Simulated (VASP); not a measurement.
# Al6N5 (a cell with a defect) in VASP: notebook, part 2 of 2

VASP 6.6.1.

### Step 4. Single point, PBEsol

INCAR reads:

```
SYSTEM = Al6N5
PREC = Accurate
ENCUT = 520
EDIFF = 1E-6
ISMEAR = 0
SIGMA = 0.05
LREAL = .FALSE.
LASPH = .TRUE.
NELM = 60
ALGO = Normal
ISIF = 2
LWAVE = .FALSE.
LCHARG = .FALSE.
GGA = PS
NELECT = 40.0
NBANDS = 32
```

KPOINTS reads:

```
regular mesh
0
G
  6 6 6
  0 0 0
```

POSCAR reads:

```
Al6N5
1.0
   -3.3014697842      0.0000000000      4.1398709024
    1.6507348921     -2.8591567030      4.1398709024
    1.6507348921      2.8591567030      4.1398709024
Al N
6 5
Direct
    0.2500000000      0.9166666667      0.5833333333
    0.5833333333      0.2500000000      0.9166666667
    0.9166666667      0.5833333333      0.2500000000
    0.7500000000      0.0833333333      0.4166666667
    0.0833333333      0.4166666667      0.7500000000
    0.4166666667      0.7500000000      0.0833333333
    0.4166666667      0.0833333333      0.7500000000
    0.7500000000      0.4166666667      0.0833333333
    0.8204945315      0.2889025755      0.5546985535
    0.2500000000      0.5833333333      0.9166666667
    0.5833333333      0.9166666667      0.2500000000
```

Potentials or basis: VASP PAW PBE potentials, release 64 (Al, N).

Run with:

```bash
$ cat potpaw_PBE.64/Al/POTCAR potpaw_PBE.64/N/POTCAR > POTCAR
$ mpirun -np 1 vasp_std > vasp.out
```

OUTCAR:

```text
SYSTEM = Al6N5
   PREC = Accurate
   ENCUT = 520
   EDIFF = 1E-6
   ISMEAR = 0
   LREAL = .FALSE.
   LASPH = .TRUE.
   NELM = 60
   ISIF = 2
   GGA = PS
   NELECT = 40.0

 ion  position               nearest neighbor table
   1  0.250  0.917  0.583-  11 1.91  10 1.91   7 2.07   9 2.32   4 2.81   4 2.81   5 2.81   6 2.81
                             5 2.81   6 2.81   2 3.30   3 3.30   2 3.30   3 3.30   2 3.30   3 3.30
   2  0.583  0.250  0.917-   9 1.78  10 1.91  11 1.91   8 2.07   7 2.07   6 2.81   6 2.81   4 2.81
                             5 2.81   5 2.81   4 2.81   3 3.30   1 3.30   1 3.30   3 3.30   1 3.30
   3  0.917  0.583  0.250-   9 1.78  10 1.91  11 1.91   8 2.07   5 2.81   5 2.81   4 2.81   6 2.81
                             6 2.81   4 2.81   2 3.30   1 3.30   1 3.30   1 3.30   2 3.30   2 3.30
   4  0.750  0.083  0.417-   9 1.76   7 1.91   8 1.91  11 2.07   1 2.81   1 2.81   3 2.81   2 2.81
                             3 2.81   2 2.81   5 3.30   6 3.30   6 3.30   5 3.30   6 3.30   5 3.30
   5  0.083  0.417  0.750-   8 1.91   7 1.91  10 2.07   9 2.46   3 2.81   3 2.81   1 2.81   2 2.81
                             2 2.81   1 2.81   6 3.30   4 3.30   4 3.30   6 3.30   6 3.30   4 3.30
   6  0.417  0.750  0.083-   8 1.91   7 1.91  10 2.07  11 2.07   2 2.81   2 2.81   3 2.81   1 2.81
                             3 2.81   1 2.81   5 3.30   4 3.30   4 3.30   4 3.30   5 3.30   5 3.30
   7  0.417  0.083  0.750-   4 1.91   6 1.91   5 1.91   2 2.07   1 2.07
   8  0.750  0.417  0.083-   5 1.91   6 1.91   4 1.91   3 2.07   2 2.07
   9  0.820  0.289  0.555-   4 1.76   3 1.78   2 1.78   1 2.32   5 2.46
  10  0.250  0.583  0.917-   2 1.91   3 1.91   1 1.91   5 2.07   6 2.07
  11  0.583  0.917  0.250-   1 1.91   2 1.91   3 1.91   4 2.07   6 2.07

  LATTYP: Found a trigonal (rhomboedric) cell.
 ALAT       =     5.2951141465
 COS(alpha) =     0.4168835952

  Lattice vectors:

 A1 = (  -3.3014697842,   0.0000000000,   4.1398709024)
 A2 = (   1.6507348921,  -2.8591567030,   4.1398709024)
 A3 = (   1.6507348921,   2.8591567030,   4.1398709024)

Analysis of symmetry for initial positions (statically):
=====================================================================
 Subroutine PRICEL returns:
 Original cell was already a primitive cell.

 Routine SETGRP: Setting up the symmetry group for a
 trigonal (rhombohedral) supercell.

 Subroutine GETGRP returns: Found  1 space group operations
 (whereof  1 operations were pure point group operations)
 out of a pool of 12 trial point group operations.

The static configuration has the point symmetry C_1 .

Analysis of symmetry for dynamics (positions and initial velocities):
=====================================================================
 Subroutine PRICEL returns:
 Original cell was already a primitive cell.

 Routine SETGRP: Setting up the symmetry group for a
 trigonal (rhombohedral) supercell.

 Subroutine GETGRP returns: Found  1 space group operations
 (whereof  1 operations were pure point group operations)
 out of a pool of 12 trial point group operations.

The dynamic configuration has the point symmetry C_1 .

 Subroutine INISYM returns: Found  1 space group operations
 (whereof  1 operations are pure point group operations),
 and found     1 'primitive' translations

----------------------------------------------------------------------------------------

                                     Primitive cell

  volume of cell :     117.2339
[... 93 lines left out ...]
   dimension x,y,z NGXF=    80 NGYF=   80 NGZF=   80
   ions per type =               6   5
   NGX,Y,Z   is equivalent  to a cutoff of  12.56, 12.56, 12.56 a.u.
   NGXF,Y,Z  is equivalent  to a cutoff of  25.12, 25.12, 25.12 a.u.
 SYSTEM =  Al6N5
   PREC   = accura    normal or accurate (medium, high low for compatibility)
   ISTART =      0    job   : 0-new  1-cont  2-samecut
   ICHARG =      2    charge: 1-file 2-atom 10-const
   ISPIN  =      1    spin polarized calculation?
   LNONCOLLINEAR =      F non collinear calculations
   LSORBIT =      F    spin-orbit coupling
   LASPH  =      T    aspherical Exc in radial PAW
   ENCUT  =  520.0 eV  38.22 Ry    6.18 a.u.   9.85  9.85  9.85*2*pi/ulx,y,z
   NELM   =     60;   NELMIN=  2; NELMDL= -5     # of ELM steps
   EDIFF  = 0.1E-05   stopping-criterion for ELM
   LREAL  =      F    real-space projection
   EDIFFG = 0.1E-04   stopping-criterion for IOM
   NSW    =      0    number of steps for IOM
   IBRION =     -1    ionic relax: 0-MD 1-quasi-New 2-CG
   NFREE  =      0    steps in history (QN), initial steepest desc. (CG)
   ISIF   =      2    stress and relaxation
   ISYM   =      2    0-nonsym 1-usesym 2-fastsym
   POTIM  = 0.5000    time-step for ionic-motion
   TEBEG  =    0.0;   TEEND  =   0.0 temperature during run
   PSTRESS=    0.0 pullay stress
   NELECT =      40.0000    total number of electrons
   NUPDOWN=      -1.0000    fix difference up-down
   EMIN   =  10.00;   EMAX   =-10.00  energy-range for DOS
   EFERMI =   0.00;   METHOD = LEGACY
   ISMEAR =     0;   SIGMA  =   0.05  broadening in eV -4-tet -1-fermi 0-gaus
   EFERMI_NEDOS =   21; number of points for ismear=-14 and -15
   IALGO  =     38    algorithm
   IMIX   =      4    mixing-type and parameters
     AMIX     =   0.40;   BMIX     =  1.00
     AMIX_MAG =   1.60;   BMIX_MAG =  1.00
  volume/ion in A,a.u.               =      10.66        71.92
  Fermi-wavevector in a.u.,A,eV,Ry     =   1.143959  2.161769 17.805152  1.308642
  Thomas-Fermi vector in A             =   2.280652
   LORBIT       =      0    0 simple, 1 ext, 2 COOP (PROOUT), +10 PAW based schemes
   GGA     = PS    functional components
   LHFCALC =     F    Hartree Fock is set to
   AEXX    =    0.0000 exact exchange contribution
   IVDW    =     0    specifies the selected vdW correction
   LEPSILON=     F    determine dielectric tensor
   LRPA    =     F    only Hartree local field effects (RPA)
 non-spin polarized calculation
 Gauss-broadening in eV      SIGMA  =   0.05
  energy-cutoff  :      520.00
  volume of cell :      117.23
 maximum number of plane-waves:      3199
   NGX = 19   NGY = 19   NGZ = 19

 number of electron      39.9999999 magnetization

 Free energy of the ion-electron system (eV)
  ---------------------------------------------------
  ext. energy  EPLUGINS =         0.00000000
  ---------------------------------------------------
  free energy    TOTEN  =      -100.53244667 eV

  energy without entropy =     -100.52608926  energy(sigma->0) =     -100.52926796

 E-fermi :   6.6460     XC(G=0): -10.7698

 val. band max:        6.6418091963   @ k =  -0.0000   0.5000   0.3333
 cond. band min:       6.6501795830   @ k =   0.0000   0.0000   0.0000
 fundamental gap:      0.0083703867
 Fermi energy:         6.6459985569

 k-point     1 :       0.0000    0.0000    0.0000
  band No.  band energies     occupation
      1      -9.0216      2.00000
      2      -6.8620      2.00000
      3      -6.6567      2.00000
      4      -6.4100      2.00000
      5      -5.6718      2.00000
      6       0.7530      2.00000
[... 829 lines left out ...]
     31      16.0428      0.00000
     32      16.5351      0.00000

 [... further k-points ...]

------------------------ aborting loop because EDIFF is reached ----------------------------------------

  FORCE on cell =-STRESS in cart. coord.  units (eV):
  Direction    XX          YY          ZZ          XY          YZ          ZX
  --------------------------------------------------------------------------------------
  -------------------------------------------------------------------------------------
  Total      -31.2209119    -26.1293535    -27.4908578      3.7313359     -2.0437462      2.7632300
  in kB     -426.6805315   -357.0967591   -375.7037542     50.9942942    -27.9308540     37.7636773
  external PRESSURE =    -386.4936816 kB  Pullay stress =       0.0000000 kB

 VOLUME and BASIS-vectors are now :
 -----------------------------------------------------------------------------
  energy-cutoff  :      520.00
  volume of cell :      117.23
      direct lattice vectors                 reciprocal lattice vectors
    -3.301469784  0.000000000  4.139870902    -0.201930264  0.000000000  0.080517809
     1.650734892 -2.859156703  4.139870902     0.100965132 -0.174876739  0.080517809
     1.650734892  2.859156703  4.139870902     0.100965132  0.174876739  0.080517809

 POSITION                                       TOTAL-FORCE (eV/Angst)
 -----------------------------------------------------------------------------------
      1.65073     -0.95305      7.24477         0.202659     -0.148162      2.234613
      0.00000      1.90610      7.24477         1.543629      0.994474      0.266276
     -1.65073     -0.95305      7.24477         0.049308     -1.815425     -2.276135
     -1.65073      0.95305      5.17484         1.373212     -0.755682     -3.110687
      1.65073      0.95305      5.17484         0.259976      1.706334      0.639688
     -0.00000     -1.90610      5.17484        -1.739293     -0.853577      0.060002
     -0.00000      1.90610      5.17484         1.298696      0.142143     -1.535508
     -1.65073     -0.95305      5.17484        -0.587544     -0.993213     -1.386367
     -1.31628      0.75995      6.88914        -3.754006      1.723444      5.127123
      1.65073      0.95305      7.24477         1.098087     -0.366671      0.095030
      0.00000     -1.90610      7.24477         0.255277      0.366335     -0.114034
 -----------------------------------------------------------------------------------
    total drift:                               -0.000073      0.000087      0.000045

  FREE ENERGIE OF THE ION-ELECTRON SYSTEM (eV)
  ---------------------------------------------------
  free  energy   TOTEN  =      -100.5324466683 eV

  energy  without entropy=     -100.5260892562  energy(sigma->0) =     -100.52926796
```

Wall time 13 min (1 thread of Intel Xeon 8259CL, shared host); peak memory 0.44 GiB.

What came out:

```
Free energy   : -100.5324 eV
Largest force : 6.584 eV/Å
```

Forces in eV/Å, atoms in the order of the input:
```
Al   0.203 -0.148  2.235
Al   1.544  0.994  0.266
Al   0.049 -1.815 -2.276
Al   1.373 -0.756 -3.111
Al   0.260  1.706  0.640
Al  -1.739 -0.854  0.060
N    1.299  0.142 -1.536
N   -0.588 -0.993 -1.386
N   -3.754  1.723  5.127
N    1.098 -0.367  0.095
N    0.255  0.366 -0.114
```

Caveat: the cell carries a net charge on a neutralising background, which shifts energy and pressure; the cell differs from its parent crystal (atoms taken out, atom 9 moved 0.000 of the way to it and -0.525 Å across, host rigid); the cell is charged against a uniform background, so pressure and absolute levels hang on convention; the PAW data sets were made with another functional, which shifts forces and pressure a little.
